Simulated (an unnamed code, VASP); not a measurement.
YHf: VASP beside the unnamed code

INCAR

```
PREC = Accurate
ENCUT = 600
EDIFF = 1E-7
ISMEAR = 0
SIGMA = 0.1
LREAL = F
LASPH = T
NELM = 60
ALGO = Normal
ISIF = 3
LWAVE = F
LCHARG = F
GGA = PE
IBRION = 2
NSW = 90
EDIFFG = -0.04
```

The input KPOINTS:

```
regular mesh
0
Gamma
  4 4 4
```

Contents of POSCAR:

```
YHf
1.0
    0.0000000000      3.4995509200      3.4995509200
    3.4995509200      0.0000000000      3.4995509200
    3.4995509200      3.4995509200      0.0000000000
Y Hf
2 2
Direct
    0.0000000000      0.0000000000      0.0000000000
    0.2500000000      0.2500000000      0.2500000000
    0.5000000000      0.5000000000      0.5000000000
    0.7500000000      0.7500000000      0.7500000000
```

Input for the unnamed code:

```yaml
crystal:
  lattice:
    - [0.0, 3.49955092, 3.49955092]
    - [3.49955092, 0.0, 3.49955092]
    - [3.49955092, 3.49955092, 0.0]
  atoms:
    - { symbol: "Y", position: [0.0, 0.0, 0.0] }
    - { symbol: "Y", position: [0.25, 0.25, 0.25] }
    - { symbol: Hf, position: [0.5, 0.5, 0.5] }
    - { symbol: Hf, position: [0.75, 0.75, 0.75] }
basis:
  ecutwfc: 420
kpoints:
  mp_grid: { grid: [4, 4, 4] }
hamiltonian:
  xc: pbe
scf:
  occupations: { method: gaussian, width: 0.1 }
  lower_state_search: "off"
output:
  forces: true
  stress: true
  eigenvalues: true
relax:
  adjacent_minimum: "off"
  f_tol: 0.04
  max_steps: 70
  cell: { stress_tol: 0.4 }
```

Change from the starting cell: species swapped into the NaTl type (Fd-3m, No. 227).

Alike in both runs: task relaxation of cell and atoms; functional PBE; k mesh 4 × 4 × 4; occupations gaussian, width 0.1 eV; no spin polarisation.

|  | VASP | unnamed code |
| --- | --- | --- |
| version | VASP 6.6.1 | unnamed code |
| potentials or method | VASP PAW PBE potentials, release 64 (Y_sv, Hf_pv), cutoff 600 eV | scalar-relativistic, plane waves, PAW |
| valence electrons in the cell | 42 | 74 |

```tsv
	VASP	unnamed code	unnamed code less VASP
gap on the k mesh at the Fermi level, each at its own relaxed structure (eV)	none	none	-
relaxed volume (Å³/atom)	26.26	26.26	-0.003
relaxed cell length with the largest relative difference (Å)	5.296	5.296	-0.0002
```

A gap of «none» marks a metal or a gap that the smearing closes. VASP's potentials hold 42 valence electrons a cell and the unnamed code's 74, so a difference there can come from the potentials and not from the codes.

The k mesh is coarse, so the values compare programs but aren't converged. Spin-orbit coupling is off throughout. Noted on VASP's run: the volume moved by over 15 %.

Time and hardware:

- unnamed code: 11 s of wall time on 1 thread of an Arm Neoverse V2, started by `dft run input.yaml --threads 1 --pin off --max-ram 2048MiB --backend cpu --events-out ev --progress --plain --runs-dir out`.

Each run was timed once on a shared host, so it is rough. The unnamed code's time covers its whole relaxation, of 5 steps. The unnamed code was a development build. These times show the scale of the cost.
